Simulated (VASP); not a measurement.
# RaI2 (P-3m1) in VASP: further runs

The runs below take RaI2 through single point, with r2SCAN.

Program: VASP 6.6.1. These are calculated values, not measurements. Logs are shortened: lines on timing, memory, paths and dates and some standing lists are left out, and cuts for length are marked.

## Step 1: The cell of the first run

Symmetry: P-3m1, No. 164, trigonal system. Conventional cell: a = 5.353 Å, b = 5.353 Å, c = 9.752 Å, α = 90.00°, β = 90.00°, γ = 120.00°. Within 4.7 Å of Ra (site symmetry -3m) lie 6 I at 3.57 Å. Within 4.8 Å of I (site symmetry 3m) lie 3 Ra at 3.57 Å and 3 I at 4.71 Å.

## Step 2: Single point, r2SCAN

Contents of POSCAR:

```
RaI2
1.0
    5.3528029891      0.0000000001      0.0000000000
   -2.6764014946      4.6356633699      0.0000000000
    0.0000000000      0.0000000000      9.7519270052
Ra I
1 2
Direct
    0.0000000000      0.0000000000      0.0000000000
    0.3333333333      0.6666666667      0.1822685873
    0.6666666667      0.3333333333      0.8177314127
```

Contents of INCAR.step1:

```
SYSTEM = RaI2
PREC = Accurate
ENCUT = 520
ISMEAR = 0
SIGMA = 0.02
LREAL = .False.
LASPH = .True.
NELM = 100
NBANDS = 19
GGA = PE
ALGO = Normal
EDIFF = 1E-4
LWAVE = .True.
LCHARG = .False.
```

Contents of INCAR.step2:

```
SYSTEM = RaI2
PREC = Accurate
ENCUT = 520
EDIFF = 1E-7
ISMEAR = 0
SIGMA = 0.02
LREAL = .False.
LASPH = .True.
NELM = 100
ALGO = Normal
ISIF = 2
LWAVE = .False.
LCHARG = .True.
METAGGA = R2SCAN
LMIXTAU = .True.
LELF = .True.
LVHAR = .True.
NBANDS = 19
ISTART = 1
```

Contents of KPOINTS:

```
Automatic mesh
0
Gamma
  6 6 4
  0 0 0
```

Potentials or basis: VASP PAW PBE potentials, release 64 (Ra_sv, I).

Run with:

```
$ cat potpaw_PBE.64/Ra_sv/POTCAR potpaw_PBE.64/I/POTCAR > POTCAR
$ cp INCAR.step1 INCAR
$ mpirun -np 1 vasp_std > vasp.out
$ cp INCAR.step2 INCAR
$ mpirun -np 1 vasp_std > vasp.out
```

OUTCAR:

```text
SYSTEM = RaI2
   PREC = Accurate
   ENCUT = 520
   EDIFF = 1E-7
   ISMEAR = 0
   LREAL = .False.
   LASPH = .True.
   NELM = 100
   ISIF = 2
   METAGGA = R2SCAN
   ISTART = 1

 ion  position               nearest neighbor table
   1  0.000  0.000  0.000-   2 3.57   3 3.57   2 3.57   3 3.57   3 3.57   2 3.57
   2  0.333  0.667  0.182-   1 3.57   1 3.57   1 3.57
   3  0.667  0.333  0.818-   1 3.57   1 3.57   1 3.57

  LATTYP: Found a hexagonal cell.
 ALAT       =     5.3528029891
 C/A-ratio  =     1.8218355925

  Lattice vectors:

 A1 = (   5.3528029891,   0.0000000001,   0.0000000000)
 A2 = (  -2.6764014946,   4.6356633699,   0.0000000000)
 A3 = (   0.0000000000,   0.0000000000,   9.7519270052)

Analysis of symmetry for initial positions (statically):
=====================================================================
 Subroutine PRICEL returns:
 Original cell was already a primitive cell.

 Routine SETGRP: Setting up the symmetry group for a
 hexagonal supercell.

 Subroutine GETGRP returns: Found 12 space group operations
 (whereof 12 operations were pure point group operations)
 out of a pool of 24 trial point group operations.

The static configuration has the point symmetry D_3d.

Analysis of symmetry for dynamics (positions and initial velocities):
=====================================================================
 Subroutine PRICEL returns:
 Original cell was already a primitive cell.

 Routine SETGRP: Setting up the symmetry group for a
 hexagonal supercell.

 Subroutine GETGRP returns: Found 12 space group operations
 (whereof 12 operations were pure point group operations)
 out of a pool of 24 trial point group operations.

The dynamic configuration has the point symmetry D_3d.

 Subroutine INISYM returns: Found 12 space group operations
 (whereof 12 operations are pure point group operations),
 and found     1 'primitive' translations

----------------------------------------------------------------------------------------

                                     Primitive cell

  volume of cell :     241.9823

  direct lattice vectors                    reciprocal lattice vectors
     5.352802989  0.000000000  0.000000000     0.186818010  0.107859428  0.000000000
    -2.676401495  4.635663370  0.000000000    -0.000000000  0.215718856  0.000000000
     0.000000000  0.000000000  9.751927005     0.000000000  0.000000000  0.102543836

  length of vectors
     5.352802989  5.352802989  9.751927005     0.215718856  0.215718856  0.102543836

  position of ions in fractional coordinates (direct lattice)
     0.000000000  0.000000000  0.000000000
     0.333333333  0.666666667  0.182268587
     0.666666667  0.333333333  0.817731413

  ion indices of the primitive-cell ions
   primitive index   ion index
                 1           1
                 2           2
                 3           3

----------------------------------------------------------------------------------------

 KPOINTS: Automatic mesh

Automatic generation of k-mesh.
 Grid dimensions read from file:
 generate k-points for:    6    6    4

 Generating k-lattice:

  Cartesian coordinates                     Fractional coordinates (reciprocal lattice)
     0.031136335  0.017976571  0.000000000     0.166666667 -0.000000000  0.000000000
    -0.000000000  0.035953143  0.000000000    -0.000000000  0.166666667  0.000000000
     0.000000000  0.000000000  0.025635959     0.000000000  0.000000000  0.250000000

  Length of vectors
     0.035953143  0.035953143  0.025635959

  Shift w.r.t. Gamma in fractional coordinates (k-lattice)
     0.000000000  0.000000000  0.000000000

 Subroutine IBZKPT returns following result:
 ===========================================

 Found     24 irreducible k-points:

 Following reciprocal coordinates:
            Coordinates               Weight
  0.000000  0.000000  0.000000      1.000000
  0.166667  0.000000  0.000000      6.000000
  0.333333  0.000000  0.000000      6.000000
  0.500000  0.000000  0.000000      3.000000
  0.166667  0.166667  0.000000      6.000000
  0.333333  0.166667  0.000000     12.000000
[... 16 lines left out ...]
  0.333333  0.166667  0.500000     12.000000
  0.333333  0.333333  0.500000      2.000000
   k-points           NKPTS =     24   k-points in BZ     NKDIM =     24   number of bands    NBANDS=     19
   number of dos      NEDOS =    301   number of ions     NIONS =      3
   total plane-waves  NPLWV = 128000
   dimension x,y,z NGX =    40 NGY =   40 NGZ =   80
   dimension x,y,z NGXF=    80 NGYF=   80 NGZF=  160
   ions per type =               1   2
   NGX,Y,Z   is equivalent  to a cutoff of  12.42, 12.42, 13.64 a.u.
   NGXF,Y,Z  is equivalent  to a cutoff of  24.85, 24.85, 27.28 a.u.
 SYSTEM =  RaI2
   PREC   = accura    normal or accurate (medium, high low for compatibility)
   ISTART =      1    job   : 0-new  1-cont  2-samecut
   ICHARG =      0    charge: 1-file 2-atom 10-const
   ISPIN  =      1    spin polarized calculation?
   LNONCOLLINEAR =      F non collinear calculations
   LSORBIT =      F    spin-orbit coupling
   LASPH  =      T    aspherical Exc in radial PAW
   ENCUT  =  520.0 eV  38.22 Ry    6.18 a.u.   9.95  9.95 18.13*2*pi/ulx,y,z
   NELM   =    100;   NELMIN=  2; NELMDL=  0     # of ELM steps
   EDIFF  = 0.1E-06   stopping-criterion for ELM
   LREAL  =      F    real-space projection
   EDIFFG = 0.1E-05   stopping-criterion for IOM
   NSW    =      0    number of steps for IOM
   IBRION =     -1    ionic relax: 0-MD 1-quasi-New 2-CG
   NFREE  =      0    steps in history (QN), initial steepest desc. (CG)
   ISIF   =      2    stress and relaxation
   ISYM   =      2    0-nonsym 1-usesym 2-fastsym
   POTIM  = 0.5000    time-step for ionic-motion
   TEBEG  =    0.0;   TEEND  =   0.0 temperature during run
   PSTRESS=    0.0 pullay stress
   NELECT =      24.0000    total number of electrons
   NUPDOWN=      -1.0000    fix difference up-down
   EMIN   =  10.00;   EMAX   =-10.00  energy-range for DOS
   EFERMI =   0.00;   METHOD = LEGACY
   ISMEAR =     0;   SIGMA  =   0.02  broadening in eV -4-tet -1-fermi 0-gaus
   EFERMI_NEDOS =   21; number of points for ismear=-14 and -15
   IALGO  =     38    algorithm
   IMIX   =      4    mixing-type and parameters
     AMIX     =   0.40;   BMIX     =  1.00
     AMIX_MAG =   1.60;   BMIX_MAG =  1.00
  volume/ion in A,a.u.               =      80.66       544.33
  Fermi-wavevector in a.u.,A,eV,Ry     =   0.757793  1.432022  7.813153  0.574251
  Thomas-Fermi vector in A             =   1.856219
   LORBIT       =      0    0 simple, 1 ext, 2 COOP (PROOUT), +10 PAW based schemes
   METAGGA = R2SCAN    functional components
   LHFCALC =     F    Hartree Fock is set to
   AEXX    =    0.0000 exact exchange contribution
   IVDW    =     0    specifies the selected vdW correction
   LEPSILON=     F    determine dielectric tensor
   LRPA    =     F    only Hartree local field effects (RPA)
 non-spin polarized calculation
 Gauss-broadening in eV      SIGMA  =   0.02
  energy-cutoff  :      520.00
  volume of cell :      241.98
 maximum number of plane-waves:      6546
   NGX = 19   NGY = 19   NGZ = 37

 number of electron      23.9999999 magnetization

 Free energy of the ion-electron system (eV)
  ---------------------------------------------------
  ext. energy  EPLUGINS =         0.00000000
  ---------------------------------------------------
  free energy    TOTEN  =      -119.44709906 eV

  energy without entropy =     -119.44709906  energy(sigma->0) =     -119.44709906

 E-fermi :  -2.0834     XC(G=0):  -5.5703

 val. band max:       -2.2615352181   @ k =   0.1667   0.0000   0.0000
 cond. band min:       2.5380124627   @ k =   0.0000   0.0000   0.0000
 fundamental gap:      4.7995476809
 Fermi energy:        -2.0834393752

 k-point     1 :       0.0000    0.0000    0.0000
  band No.  band energies     occupation
      1     -31.0536      2.00000
      2     -13.3474      2.00000
      3     -13.0232      2.00000
      4     -12.3442      2.00000
      5     -12.3442      2.00000
      6     -11.8740      2.00000
[... 11 lines left out ...]
     18       5.1012      0.00000
     19       5.1012      0.00000

 k-point     2 :       0.1667    0.0000    0.0000
  band No.  band energies     occupation
      1     -31.0528      2.00000
      2     -13.2910      2.00000
      3     -13.1796      2.00000
      4     -12.3549      2.00000
      5     -12.1700      2.00000
      6     -11.9570      2.00000
[... 11 lines left out ...]
     18       5.0888      0.00000
     19       5.5328      0.00000

 k-point     3 :       0.3333    0.0000    0.0000
  band No.  band energies     occupation
      1     -31.0513      2.00000
      2     -13.4274      2.00000
      3     -13.0790      2.00000
      4     -12.3761      2.00000
      5     -12.2621      2.00000
      6     -11.8442      2.00000
[... 11 lines left out ...]
     18       5.2109      0.00000
     19       5.3316      0.00000

 k-point     4 :       0.5000    0.0000    0.0000
  band No.  band energies     occupation
      1     -31.0505      2.00000
      2     -13.5117      2.00000
      3     -12.9265      2.00000
      4     -12.4428      2.00000
      5     -12.3867      2.00000
      6     -11.7379      2.00000
[... 407 lines left out ...]
     18       5.0694      0.00000
     19       5.8096      0.00000

 k-point    23 :       0.3333    0.1667    0.5000
  band No.  band energies     occupation
      1     -31.0505      2.00000
      2     -13.4387      2.00000
      3     -13.1085      2.00000
      4     -12.4332      2.00000
      5     -12.1914      2.00000
      6     -11.8349      2.00000
[... 11 lines left out ...]
     18       5.2909      0.00000
     19       5.6863      0.00000

 k-point    24 :       0.3333    0.3333    0.5000
  band No.  band energies     occupation
      1     -31.0501      2.00000
      2     -13.3065      2.00000
      3     -13.3065      2.00000
      4     -12.4354      2.00000
      5     -11.9839      2.00000
      6     -11.9839      2.00000
[... 11 lines left out ...]
     18       5.4107      0.00000
     19       5.4470      0.00000

------------------------ aborting loop because EDIFF is reached ----------------------------------------

  FORCE on cell =-STRESS in cart. coord.  units (eV):
  Direction    XX          YY          ZZ          XY          YZ          ZX
  --------------------------------------------------------------------------------------
  -------------------------------------------------------------------------------------
  Total       -0.0319101     -0.0319101     -0.0520658     -0.0000000     -0.0000000      0.0000000
  in kB       -0.2112787     -0.2112787     -0.3447303     -0.0000000     -0.0000000      0.0000000
  external PRESSURE =      -0.2557625 kB  Pullay stress =       0.0000000 kB

 VOLUME and BASIS-vectors are now :
 -----------------------------------------------------------------------------
  energy-cutoff  :      520.00
  volume of cell :      241.98
      direct lattice vectors                 reciprocal lattice vectors
     5.352802989  0.000000000  0.000000000     0.186818010  0.107859428  0.000000000
    -2.676401495  4.635663370  0.000000000    -0.000000000  0.215718856  0.000000000
     0.000000000  0.000000000  9.751927005     0.000000000  0.000000000  0.102543836

 POSITION                                       TOTAL-FORCE (eV/Angst)
 -----------------------------------------------------------------------------------
      0.00000      0.00000      0.00000         0.000000     -0.000000      0.000000
     -0.00000      3.09044      1.77747        -0.000000      0.000000     -0.003262
      2.67640      1.54522      7.97446         0.000000     -0.000000      0.003262
 -----------------------------------------------------------------------------------
    total drift:                               -0.000000      0.000000      0.000000

  FREE ENERGIE OF THE ION-ELECTRON SYSTEM (eV)
  ---------------------------------------------------
  free  energy   TOTEN  =      -119.4470990599 eV

  energy  without entropy=     -119.4470990599  energy(sigma->0) =     -119.44709906
```

Run time: 8.8 min. Hardware: 1 thread of Intel Xeon Platinum 8259CL at 2.50GHz (Skylake/Cascade Lake), shared host; peak memory 0.47 GiB.

What came out:

* Free energy: -119.4471 eV
* Pressure: 0.0 GPa
* Largest force: 0.003 eV/Å
* Band gap on the k mesh: 4.80 eV (least direct gap 4.85 eV)

Forces on the atoms (eV/Å):
```
Ra   0.000  0.000  0.000
I    0.000  0.000 -0.003
I    0.000  0.000  0.003
```

Caveat: the PAW data sets were made with another functional, which shifts forces and pressure a little; spin-orbit coupling is left out, which moves the levels of the heavy elements. A k mesh can miss the band edges.

## Step 3: Single point, r2SCAN

This run uses another cell than the first one.

Contents of POSCAR:

```
RaI2
1.0
    5.3473718914      0.0000000001      0.0000000000
   -2.6736859458      4.6309599014      0.0000000000
    0.0000000000      0.0000000000      9.7326593126
Ra I
1 2
Direct
    0.0000000000      0.0000000000      0.0000000000
    0.3333333333      0.6666666667      0.1827092973
    0.6666666667      0.3333333333      0.8172907027
```

Contents of INCAR.step1:

```
PREC = Accurate ; ENCUT = 520
ISMEAR = 0 ; SIGMA = 0.02
LREAL = F ; LASPH = T
NELM = 100 ; NBANDS = 19
GGA = PE ; ALGO = Normal
EDIFF = 1E-4 ; LWAVE = T
LCHARG = F
```

Contents of INCAR.step2:

```
PREC = Accurate ; ENCUT = 520
EDIFF = 1E-6 ; ISMEAR = 0
SIGMA = 0.02 ; LREAL = F
LASPH = T ; NELM = 100
ALGO = Normal ; ISIF = 2
LWAVE = F ; LCHARG = F
METAGGA = R2SCAN ; LMIXTAU = T
NBANDS = 19 ; ISTART = 1
```

Contents of KPOINTS:

```
Automatic mesh
0
Gamma
  6 6 4
```

Potentials or basis: VASP PAW PBE potentials, release 64 (Ra_sv, I).

Run with:

```
$ cat potpaw_PBE.64/Ra_sv/POTCAR potpaw_PBE.64/I/POTCAR > POTCAR
$ cp INCAR.step1 INCAR
$ mpirun -np 1 vasp_std > vasp.out
$ cp INCAR.step2 INCAR
$ mpirun -np 1 vasp_std > vasp.out
```

Wall time 10 min (1 thread of Intel Xeon Platinum 8488C (Sapphire Rapids), shared host); peak memory 0.44 GiB.

It converged, with:

- Free energy: -119.4471 eV
- Pressure: 0.0 GPa
- Band gap on the k mesh: 4.80 eV (least direct gap 4.86 eV)

Forces in eV/Å, atoms in the order of the input:
```
Ra   0.000  0.000  0.000
I    0.000  0.000  0.003
I    0.000  0.000 -0.003
```

Levels at points of the mesh, in eV from the valence-band top:
```tsv
k point	band 10	band 11	band 12	band 13	band 14	band 15
(0.00, 0.00, 0.00)	-0.11	-0.11	-0.06	4.80	5.62	5.62
(0.50, 0.00, 0.00)	-0.31	-0.30	-0.18	4.96	6.36	6.75
(0.00, 0.00, 0.50)	-0.11	-0.11	-0.10	5.01	5.61	5.61
(0.50, 0.00, 0.50)	-0.31	-0.30	-0.16	4.97	6.39	6.71
```

Caveat: the PAW data sets were made with another functional, which shifts forces and pressure a little; spin-orbit coupling is left out, which moves the levels of the heavy elements. A k mesh can miss the band edges.
